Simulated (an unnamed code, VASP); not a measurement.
## Two plane-wave programs on Ca

```
Ca
1.0
    -2.28480    2.28480    2.24000
     2.28480   -2.28480    2.24000
     2.28480    2.28480   -2.24000
Ca
1
Direct
  0.00000 0.00000 0.00000
```

Change from the starting cell: strain +0.0200 x Voigt [1, 1, 0, 0, 0, 0], atoms carried along.

Alike in both runs: task single point; functional r2SCAN; k mesh 16 × 16 × 16; occupations gaussian, width 0.15 eV; no spin polarisation.

|  | VASP | unnamed code |
| --- | --- | --- |
| version | VASP 6.6.1 | unnamed code |
| potentials or method | VASP PAW PBE potentials, release 64 (Ca_sv) | scalar-relativistic, plane waves, PAW |
| plane-wave cutoff (eV) | 520 | 500 |
| valence electrons in the cell | 10 | 10 |

|  | VASP | unnamed code | unnamed code less VASP |
| --- | --- | --- | --- |
| gap on the k mesh at the Fermi level (eV) | none | none | - |
| pressure (GPa) | -1.2 | -1.2 | -0.04 |

VASP's potentials were made for PBE, not for r2SCAN. A gap of «none» marks a metal or a gap that the smearing closes. The functional is the same, so the differences come from potentials, cutoffs and numerics.

Time and hardware:

|  | VASP | unnamed code |
| --- | --- | --- |
| wall time | not given | 17 s |
| run on | 1 core | 1 thread |
| processor | Intel Xeon 6975P-C (Granite Rapids) | Arm Neoverse V1 |
| launch command | `mpirun -np 1 vasp_std > vasp.out` | `dft run input.yaml --threads 1 --pin off --max-ram 2560MiB --backend cpu --events-out ev --progress --plain --runs-dir out` |

Each time is that of a single run on a host shared with other jobs, which can slow it. A time includes anything else that the run computed. The unnamed code was a development build.
